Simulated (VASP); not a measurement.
Write the native input for VASP 6.6.1 that does the following.

- Task: single point
- Functional: r2SCAN
- Potentials or basis: VASP PAW PBE potentials, release 64 (Mg, Se)
- Cutoff: 660 eV
- k mesh: 8 × 8 × 8
- Occupations: gaussian, width 0.01 eV
- Spin: no spin polarisation
- Dipole correction: no
- Further INCAR settings: ALGO = Normal; EDIFF = 1e-06; NBANDS = 11

Crystal: MgSe.

```
CELL_PARAMETERS angstrom
0.00000 2.97354 2.88434
2.97354 0.00000 2.88434
2.97354 2.97354 0.00000
ATOMIC_POSITIONS crystal
Mg 0.00000 0.00000 0.00000
Se 0.25000 0.25000 0.25000
```

This cell differs from its parent crystal: uniaxial z strain -3.0%.

These files were run (other wordings do the same):

POSCAR

```
MgSe
1.0
    0.0000000000      2.9735414862      2.8843352416
    2.9735414862      0.0000000000      2.8843352416
    2.9735414862      2.9735414862      0.0000000000
Mg Se
1 1
Direct
    0.0000000000      0.0000000000      0.0000000000
    0.2500000000      0.2500000000      0.2500000000
```

INCAR.step1

```
ALGO     = Normal         # electronic algorithm
EDIFF    = 1E-5           # SCF threshold, eV
ENCUT    = 660            # plane-wave cutoff, eV
GGA      = PE             # functional
GGA_COMPAT= False        
ISMEAR   = 0              # smearing method
LASPH    = True           # aspherical terms in the spheres
LCHARG   = False          # write CHGCAR
LREAL    = False          # projectors in reciprocal space
LWAVE    = True           # write WAVECAR
NBANDS   = 11             # bands
NELM     = 120            # most SCF steps
PREC     = Accurate       # precision mode
SIGMA    = 0.01           # smearing width, eV
```

INCAR.step2

```
ALGO     = Normal         # electronic algorithm
EDIFF    = 1E-6           # SCF threshold, eV
ENCUT    = 660            # plane-wave cutoff, eV
GGA_COMPAT= False        
ISIF     = 2              # what is computed and relaxed
ISMEAR   = 0              # smearing method
ISTART   = 1            
LASPH    = True           # aspherical terms in the spheres
LCHARG   = True           # write CHGCAR
LELF     = True           # ELF
LMIXTAU  = True         
LREAL    = False          # projectors in reciprocal space
LVHAR    = True         
LWAVE    = False          # write WAVECAR
METAGGA  = R2SCAN         # meta-GGA
NBANDS   = 11             # bands
NELM     = 120            # most SCF steps
PREC     = Accurate       # precision mode
SIGMA    = 0.01           # smearing width, eV
```

KPOINTS

```
k-points
0
Gamma
  8 8 8
```

Potentials or basis: VASP PAW PBE potentials, release 64 (Mg, Se).

Command:

```console
$ cat potpaw_PBE.64/Mg/POTCAR potpaw_PBE.64/Se/POTCAR > POTCAR
$ cp INCAR.step1 INCAR
$ mpirun -np 1 vasp_std > vasp.out
$ cp INCAR.step2 INCAR
$ mpirun -np 1 vasp_std > vasp.out
```

It gave:

```json
{
  "Pressure": "1.4 GPa",
  "Band gap on the k mesh": "3.40 eV"
}
```

Caveat: the cell differs from its parent crystal (uniaxial z strain -3.0%); the PAW data sets were made with another functional, which shifts forces and pressure a little.

Wall time 65 s on 1 thread of Intel(R) Xeon(R) 6975P-C (Granite Rapids), on a shared host, peak memory 0.24 GiB.
